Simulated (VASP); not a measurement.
**NaF: G0W0 quasiparticle levels with PBE**

Crystal: NaF.

```
Na F
1.0
     3.17755    0.00000    0.00000
    -1.58878    2.75184    0.00000
     0.00000    0.00000    5.56763
Na F
2 2
Direct
  0.00000 0.00000 0.00000
  0.00000 0.00000 0.50000
  0.33333 0.66667 0.25000
  0.66667 0.33333 0.75000
```

* Program: VASP 6.6.1
* Task: G0W0 quasiparticle levels
* Functional: PBE
* Potentials or basis: VASP PAW PBE potentials, release 64 (Na_sv_GW, F_GW)
* Cutoff: 500 eV
* k mesh: 6 × 6 × 2
* Occupations: gaussian, width 0.01 eV
* Spin: no spin polarisation
* Dipole correction: no
* GW scheme: G0W0
* GW iterations: 1
* Cutoff of the response function: 150
* Frequency points: 96
* Empty bands: 64
* Further INCAR settings: ALGO = EVGW0; EDIFF = 1e-08; NBANDS = 80

| Quantity | Value |
| --- | --- |
| Quasiparticle gap | 10.53 eV |
| Least direct quasiparticle gap | 10.53 eV |
| Band gap of the starting levels on the mesh | 6.37 eV |
| Least direct gap of the starting levels on the mesh | 6.37 eV |

It took 13 min on 1 thread of AMD EPYC 7R43 64-Core Processor (Zen 3), on a shared host, peak memory 0.64 GiB.

Caveat: the k points lie up to 0.56 Å⁻¹ apart; bands, screening cutoff and mesh are small and nothing is extrapolated, so the quasiparticle values aren't converged.
